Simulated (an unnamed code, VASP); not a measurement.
## One calculation of Pb, two programs

```xyz
2
Lattice="0.0000 3.4742 3.4742 3.4742 0.0000 3.4742 3.4742 3.4742 0.0000" Properties=species:S:1:pos:R:3 pbc="T T T"
Pb    0.0000    0.0000    0.0000
Pb    1.7371    1.7371    1.7371
```

Alike in both runs: task relaxation of cell and atoms; functional PBEsol; k mesh 14 × 14 × 14; occupations gaussian, width 0.1 eV; no spin polarisation.

|  | VASP | unnamed code |
| --- | --- | --- |
| version | VASP 6.6.1 | unnamed code |
| potentials or method | VASP PAW PBE potentials, release 64 (Pb_d) | scalar-relativistic, plane waves, PAW |
| plane-wave cutoff (eV) | 600 | 420 |
| valence electrons in the cell | 28 | 28 |

VASP gave:

```
gap on the k mesh at the Fermi level, each at its own relaxed structure (eV)  : none
relaxed volume (Å³/atom)                                                      : 41.20
relaxed length of the cell vector where the two differ most in proportion (Å) : 4.884
```

Which values does the unnamed code return?

gap on the k mesh at the Fermi level, each at its own relaxed structure (eV): none; relaxed volume (Å³/atom): 41.24; relaxed length of the cell vector where the two differ most in proportion (Å): 4.886.

VASP's potentials were made for PBE, not for PBEsol. A gap of «none» marks a metal or a gap that the smearing closes.

Neither program's run includes spin-orbit coupling.
